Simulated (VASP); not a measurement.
# Hf2SnS3 (P6/mmm) in VASP: relaxation of cell and atoms with PBE

Aim: the relaxation of cell and atoms of Hf2SnS3 with PBE.

Everything below comes from runs of VASP 6.6.1. Logs are shortened: lines on timing, memory, paths and dates and some standing lists are left out, and cuts for length are marked.

## 1. The cell of the first run

The structure is hexagonal, space group P6/mmm (No. 191). Conventional cell: a = 6.536 Å, b = 6.536 Å, c = 3.448 Å, α = 90.00°, β = 90.00°, γ = 120.00°. Hf (site symmetry -6m2) has 6 S at 2.56 Å and 2 Hf at 3.45 Å within 3.5 Å. Sn (site symmetry 6/mmm) has 2 Sn at 3.45 Å and 12 S at 3.69 Å and 6 Hf at 3.77 Å within 4.5 Å. S (site symmetry mmm) has 4 Hf at 2.56 Å and 6 S at 3.27 to 3.45 Å within 3.5 Å.

The cell was generated, and may not be a known phase.

## 2. Relaxation of cell and atoms, PBE

The input, INCAR:

```
SYSTEM = Hf2SnS3
ALGO = Normal
EDIFF = 1E-7
EDIFFG = -0.01
ENCUT = 500
GGA = PE
GGA_COMPAT = .FALSE.
IBRION = 2
ISIF = 3
ISMEAR = 0
LASPH = .TRUE.
LCHARG = .FALSE.
LREAL = .FALSE.
LWAVE = .FALSE.
NELM = 120
NELMIN = 4
NSW = 100
PREC = Accurate
SIGMA = 0.1
```

The input, KPOINTS:

```
k-points
0
G
  6 6 12
  0 0 0
```

The input, POSCAR:

```
Hf2SnS3
1.0
    6.5364965168      0.0000000000      0.0000000000
   -3.2682482584      5.6607720353      0.0000000000
    0.0000000000      0.0000000000      3.4475477597
Hf Sn S
2 1 3
Direct
    0.6666666667      0.3333333333      0.0000000000
    0.3333333333      0.6666666667      0.0000000000
    0.0000000000      0.0000000000      0.0000000000
    0.5000000000      0.5000000000      0.5000000000
    0.5000000000      0.0000000000      0.5000000000
    0.0000000000      0.5000000000      0.5000000000
```

Potentials or basis: VASP PAW PBE potentials, release 64 (Hf_pv, Sn_d, S).

Launch:

```bash
$ cat potpaw_PBE.64/Hf_pv/POTCAR potpaw_PBE.64/Sn_d/POTCAR potpaw_PBE.64/S/POTCAR > POTCAR
$ mpirun -np 1 vasp_std > vasp.out
```

OUTCAR:

```text
SYSTEM = Hf2SnS3
   EDIFF = 1E-7
   EDIFFG = -0.01
   ENCUT = 500
   GGA = PE
   IBRION = 2
   ISIF = 3
   ISMEAR = 0
   LASPH = .TRUE.
   LREAL = .FALSE.
   NELM = 120
   NELMIN = 4
   NSW = 100
   PREC = Accurate

 ion  position               nearest neighbor table
   1  0.667  0.333  0.000-   6 2.56   6 2.56   5 2.56   5 2.56   4 2.56   4 2.56   3 3.77   2 3.77
                             2 3.77   3 3.77   3 3.77   2 3.77
   2  0.333  0.667  0.000-   6 2.56   6 2.56   5 2.56   5 2.56   4 2.56   4 2.56   3 3.77   1 3.77
                             1 3.77   3 3.77   3 3.77   1 3.77
   3  0.000  0.000  0.000-   1 3.77   2 3.77   1 3.77   2 3.77   1 3.77   2 3.77
   4  0.500  0.500  0.500-   1 2.56   2 2.56   1 2.56   2 2.56
   5  0.500  0.000  0.500-   1 2.56   2 2.56   1 2.56   2 2.56
   6  0.000  0.500  0.500-   1 2.56   2 2.56   1 2.56   2 2.56

  LATTYP: Found a hexagonal cell.
 ALAT       =     6.5364965168
 C/A-ratio  =     0.5274305204

  Lattice vectors:

 A1 = (   6.5364965168,   0.0000000000,   0.0000000000)
 A2 = (  -3.2682482584,   5.6607720353,   0.0000000000)
 A3 = (   0.0000000000,   0.0000000000,   3.4475477597)

Analysis of symmetry for initial positions (statically):
=====================================================================
 Subroutine PRICEL returns:
 Original cell was already a primitive cell.

 Routine SETGRP: Setting up the symmetry group for a
 hexagonal supercell.

 Subroutine GETGRP returns: Found 24 space group operations
 (whereof 24 operations were pure point group operations)
 out of a pool of 24 trial point group operations.

The static configuration has the point symmetry D_6h.

Analysis of symmetry for dynamics (positions and initial velocities):
=====================================================================
 Subroutine PRICEL returns:
 Original cell was already a primitive cell.

 Routine SETGRP: Setting up the symmetry group for a
 hexagonal supercell.

 Subroutine GETGRP returns: Found 24 space group operations
 (whereof 24 operations were pure point group operations)
 out of a pool of 24 trial point group operations.

The dynamic configuration has the point symmetry D_6h.

 Subroutine INISYM returns: Found 24 space group operations
 (whereof 24 operations are pure point group operations),
 and found     1 'primitive' translations

----------------------------------------------------------------------------------------

                                     Primitive cell

  volume of cell :     127.5648

  direct lattice vectors                    reciprocal lattice vectors
     6.536496517  0.000000000  0.000000000     0.152987154  0.088327175  0.000000000
    -3.268248258  5.660772035  0.000000000     0.000000000  0.176654349  0.000000000
     0.000000000  0.000000000  3.447547760     0.000000000  0.000000000  0.290061246

  length of vectors
     6.536496517  6.536496517  3.447547760     0.176654349  0.176654349  0.290061246

  position of ions in fractional coordinates (direct lattice)
     0.666666667  0.333333333  0.000000000
     0.333333333  0.666666667  0.000000000
     0.000000000  0.000000000  0.000000000
     0.500000000  0.500000000  0.500000000
     0.500000000  0.000000000  0.500000000
     0.000000000  0.500000000  0.500000000

  ion indices of the primitive-cell ions
   primitive index   ion index
                 1           1
                 2           2
                 3           3
                 4           4
                 5           5
                 6           6

----------------------------------------------------------------------------------------

 KPOINTS: k-points

Automatic generation of k-mesh.
 Grid dimensions read from file:
 generate k-points for:    6    6   12

 Generating k-lattice:

  Cartesian coordinates                     Fractional coordinates (reciprocal lattice)
     0.025497859  0.014721196  0.000000000     0.166666667  0.000000000  0.000000000
     0.000000000  0.029442392  0.000000000     0.000000000  0.166666667  0.000000000
     0.000000000  0.000000000  0.024171771     0.000000000  0.000000000  0.083333333

  Length of vectors
     0.029442392  0.029442392  0.024171771

  Shift w.r.t. Gamma in fractional coordinates (k-lattice)
     0.000000000  0.000000000  0.000000000

 Subroutine IBZKPT returns following result:
 ===========================================

 Found     49 irreducible k-points:

 Following reciprocal coordinates:
            Coordinates               Weight
  0.000000  0.000000  0.000000      1.000000
  0.166667  0.000000  0.000000      6.000000
  0.333333 -0.000000  0.000000      6.000000
  0.500000  0.000000  0.000000      3.000000
  0.166667  0.166667  0.000000      6.000000
  0.333333  0.166667  0.000000     12.000000
[... 16 lines left out ...]
  0.166667  0.000000  0.250000     12.000000
  0.333333 -0.000000  0.250000     12.000000
 [... further k-points ...]
   k-points           NKPTS =     49   k-points in BZ     NKDIM =     49   number of bands    NBANDS=     31
   number of dos      NEDOS =    301   number of ions     NIONS =      6
   total plane-waves  NPLWV =  64512
   dimension x,y,z NGX =    48 NGY =   48 NGZ =   28
   dimension x,y,z NGXF=    96 NGYF=   96 NGZF=   56
   ions per type =               2   1   3
   NGX,Y,Z   is equivalent  to a cutoff of  12.21, 12.21, 13.50 a.u.
   NGXF,Y,Z  is equivalent  to a cutoff of  24.42, 24.42, 27.00 a.u.
 SYSTEM =  Hf2SnS3
   PREC   = accura    normal or accurate (medium, high low for compatibility)
   ISTART =      0    job   : 0-new  1-cont  2-samecut
   ICHARG =      2    charge: 1-file 2-atom 10-const
   ISPIN  =      1    spin polarized calculation?
   LNONCOLLINEAR =      F non collinear calculations
   LSORBIT =      F    spin-orbit coupling
   LASPH  =      T    aspherical Exc in radial PAW
   ENCUT  =  500.0 eV  36.75 Ry    6.06 a.u.  11.92 11.92  6.29*2*pi/ulx,y,z
   NELM   =    120;   NELMIN=  4; NELMDL= -5     # of ELM steps
   EDIFF  = 0.1E-06   stopping-criterion for ELM
   LREAL  =      F    real-space projection
   EDIFFG = -.1E-01   stopping-criterion for IOM
   NSW    =    100    number of steps for IOM
   IBRION =      2    ionic relax: 0-MD 1-quasi-New 2-CG
   NFREE  =      1    steps in history (QN), initial steepest desc. (CG)
   ISIF   =      3    stress and relaxation
   ISYM   =      2    0-nonsym 1-usesym 2-fastsym
   POTIM  = 0.5000    time-step for ionic-motion
   TEBEG  =    0.0;   TEEND  =   0.0 temperature during run
   PSTRESS=    0.0 pullay stress
   NELECT =      52.0000    total number of electrons
   NUPDOWN=      -1.0000    fix difference up-down
   EMIN   =  10.00;   EMAX   =-10.00  energy-range for DOS
   EFERMI =   0.00;   METHOD = LEGACY
   ISMEAR =     0;   SIGMA  =   0.10  broadening in eV -4-tet -1-fermi 0-gaus
   EFERMI_NEDOS =   21; number of points for ismear=-14 and -15
   IALGO  =     38    algorithm
   IMIX   =      4    mixing-type and parameters
     AMIX     =   0.40;   BMIX     =  1.00
     AMIX_MAG =   1.60;   BMIX_MAG =  1.00
  volume/ion in A,a.u.               =      21.26       143.48
  Fermi-wavevector in a.u.,A,eV,Ry     =   1.213852  2.293847 20.047312  1.473436
  Thomas-Fermi vector in A             =   2.349290
   LORBIT       =      0    0 simple, 1 ext, 2 COOP (PROOUT), +10 PAW based schemes
   GGA     = PE    functional components
   LHFCALC =     F    Hartree Fock is set to
   AEXX    =    0.0000 exact exchange contribution
   IVDW    =     0    specifies the selected vdW correction
   LEPSILON=     F    determine dielectric tensor
   LRPA    =     F    only Hartree local field effects (RPA)
 conjugate gradient relaxation of ions
 non-spin polarized calculation
 Gauss-broadening in eV      SIGMA  =   0.10
  energy-cutoff  :      500.00
  volume of cell :      127.56
 maximum number of plane-waves:      3283
 NGX is ok and might be reduce to    48
   NGX = 23   NGY = 23   NGZ = 13

--------------------------------------- Ionic step        1  -------------------------------------------

 number of electron      51.9999996 magnetization

 Free energy of the ion-electron system (eV)
  ---------------------------------------------------
  ext. energy  EPLUGINS =         0.00000000
  ---------------------------------------------------
  free energy    TOTEN  =       -41.42273386 eV

  energy without entropy =      -41.39853059  energy(sigma->0) =      -41.41063223

------------------------ aborting loop because EDIFF is reached ----------------------------------------

  FORCE on cell =-STRESS in cart. coord.  units (eV):
  Direction    XX          YY          ZZ          XY          YZ          ZX
  --------------------------------------------------------------------------------------
  -------------------------------------------------------------------------------------
  Total       -0.1667971     -0.1667971     -1.1799790      0.0000000      0.0000000      0.0000000
  in kB       -2.0949236     -2.0949236    -14.8201933      0.0000000      0.0000000      0.0000000
  external PRESSURE =      -6.3366802 kB  Pullay stress =       0.0000000 kB
[... 145 lines left out ...]
  energy  without entropy=      -41.4037077130  energy(sigma->0) =      -41.41552515

--------------------------------------- Ionic step        5  -------------------------------------------

 number of electron      51.9999996 magnetization

 Free energy of the ion-electron system (eV)
  ---------------------------------------------------
  ext. energy  EPLUGINS =         0.00000000
  ---------------------------------------------------
  free energy    TOTEN  =       -41.42751824 eV

  energy without entropy =      -41.40394294  energy(sigma->0) =      -41.41573059

 E-fermi :   6.8461     XC(G=0): -10.4881

 val. band max:        6.8345366370   @ k =   0.3333   0.1667   0.4167
 cond. band min:       6.8470745429   @ k =   0.3333   0.1667   0.2500
 fundamental gap:      0.0125379058
 Fermi energy:         6.8460521811

 k-point     1 :       0.0000    0.0000    0.0000
  band No.  band energies     occupation
      1     -25.5339      2.00000
      2     -25.5339      2.00000
      3     -25.4594      2.00000
      4     -25.4594      2.00000
      5     -25.3576      2.00000
      6     -25.3421      2.00000
[... 805 lines left out ...]
     30       8.1495      0.00000
     31       8.4922      0.00000

 [... further k-points ...]

------------------------ aborting loop because EDIFF is reached ----------------------------------------

  FORCE on cell =-STRESS in cart. coord.  units (eV):
  Direction    XX          YY          ZZ          XY          YZ          ZX
  --------------------------------------------------------------------------------------
  -------------------------------------------------------------------------------------
  Total        0.0030826      0.0030826      0.0160828      0.0000000      0.0000000      0.0000000
  in kB        0.0388623      0.0388623      0.2027568      0.0000000      0.0000000      0.0000000
  external PRESSURE =       0.0934938 kB  Pullay stress =       0.0000000 kB
[... 21 lines left out ...]
  FREE ENERGIE OF THE ION-ELECTRON SYSTEM (eV)
  ---------------------------------------------------
  free  energy   TOTEN  =       -41.4275182382 eV

  energy  without entropy=      -41.4039429444  energy(sigma->0) =      -41.41573059

 reached required accuracy - stopping structural energy minimisation
```

Wall time 13 min (1 thread of Oxide Virtual Turin-like, shared host); peak memory 0.34 GiB.

What came out:

| Quantity | Value |
| --- | --- |
| Free energy | -41.4275 eV |
| Relaxed volume | 21.18 Å³/atom |
| Relaxed cell | a = 6.553 Å, b = 6.553 Å, c = 3.417 Å, α = 90.00°, β = 90.00°, γ = 120.00° |
| Space group after relaxing (to 0.1 Å) | P6/mmm (No. 191) |
| Energy gained by relaxing | 0.8 meV/atom |
| Ionic steps | 5 |
| Pressure after relaxing | 0.0 GPa |
| Band gap on the k mesh | zero (bands 26 and 27 overlap by 2.32 eV) |

The path:
```
step  energy change (eV)  largest force (eV/Å)  pressure (GPa)  volume (Å³)
   1              0.0000                0.0000           -0.63       127.56
   2             -0.0022                0.0000            0.78       126.02
   3             -0.0036                0.0000            0.22       126.61
   4             -0.0046                0.0000            0.09       126.91
   5             -0.0048                0.0000            0.01       127.09
```

Final structure:
```xyz
6
Lattice="6.5529 0.0000 0.0000 -3.2764 5.6749 0.0000 0.0000 0.0000 3.4175" Properties=species:S:1:pos:R:3 pbc="T T T"
Hf    3.2764    1.8916    0.0000
Hf    0.0000    3.7833    0.0000
Sn   -3.2764    5.6749    0.0000
S     1.6382    2.8375    1.7087
S     0.0000    5.6749    1.7087
S    -1.6382    2.8375    1.7087
```

Caveat: spin-orbit coupling is left out, which moves the levels of the heavy elements.
